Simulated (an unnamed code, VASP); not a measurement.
# ZnSe: VASP beside the unnamed code

File POSCAR:

```
ZnSe
1.0
    0.0000000000      2.8338000000      2.8338000000
    2.8338000000      0.0000000000      2.8338000000
    2.8338000000      2.8338000000      0.0000000000
Se Zn
1 1
Direct
    0.7500000000      0.7500000000      0.7500000000
    0.0000000000      0.0000000000      0.0000000000
```

The input INCAR.step1:

```
ALGO = Normal ; EDIFF = 1E-5
ENCUT = 520 ; GGA = PE
ISIF = 2 ; ISMEAR = -1
LASPH = T ; LREAL = F
LWAVE = T ; NBANDS = 16
NELM = 100 ; PREC = Accurate
SIGMA = 0.05
```

The input INCAR.step2:

```
AEXX = 0.1 ; ALGO = Normal
EDIFF = 1E-6 ; ENCUT = 520
ISIF = 2 ; ISMEAR = -1
ISTART = 1 ; LASPH = T
LCHARG = T ; LELF = T
LHFCALC = T ; LMIXTAU = T
LREAL = F ; LVHAR = T
LWAVE = F ; METAGGA = R2SCAN
NBANDS = 16 ; NELM = 100
PREC = Accurate ; PRECFOCK = Normal
SIGMA = 0.05
```

The input KPOINTS:

```
k-points
0
Gamma
  4 4 4
```

Contents of input.yaml:

```yaml
crystal:
  lattice:
    - [0.0, 2.8338, 2.8338]
    - [2.8338, 0.0, 2.8338]
    - [2.8338, 2.8338, 0.0]
  atoms:
    - { symbol: Se, position: [0.75, 0.75, 0.75] }
    - { symbol: Zn, position: [0.0, 0.0, 0.0] }
hamiltonian:
  xc: r2scanh
  pseudopotentials: { kind: paw }
kpoints:
  mp_grid: { grid: [4, 4, 4] }
scf:
  occupations: { method: fermi_dirac, width: 0.05 }
output:
  forces: true
  stress: true
  eigenvalues: true
  write_density: true
  write_potential: true
  elf: true
  volumetric_format: npy
```

Alike in both runs: task single point; functional r2SCANh; k mesh 4 × 4 × 4; occupations fermi-dirac, width 0.05 eV; no spin polarisation.

|  | VASP | unnamed code |
| --- | --- | --- |
| version | VASP 6.6.1 | unnamed code |
| potentials or method | VASP PAW PBE potentials, release 64 (Se, Zn) | unnamed-code PAW |
| plane-wave cutoff (eV) | 520 | 500 |
| valence electrons in the cell | 18 | 28 |

```csv
,VASP,unnamed code,unnamed code less VASP
gap on the k mesh at the Fermi level (eV),2.51,2.49,-0.017
least direct gap on the mesh (eV),2.51,2.49,-0.017
pressure (GPa),0.2,0.2,+0.02
```

VASP's potentials were made for PBE, not for r2SCANh. With one functional, cell and mesh, what is left measures potentials, basis and numerics. VASP's potentials hold 18 valence electrons a cell and the unnamed code's 28, so a difference there can come from the potentials and not from the codes.

The k mesh is coarse, so the values compare programs but aren't converged.

How long it took:

- unnamed code: 12 s of wall time on 2 threads of an Arm Neoverse V1, started by `dft run input.yaml --threads 2 --pin off --max-ram 5632MiB --backend cpu --events-out ev --progress --plain --runs-dir out`.

Each run was timed once on a host shared with other jobs, which can slow it. A run may also have computed things that aren't shown. The unnamed code was a development build. These times show the scale of the cost.
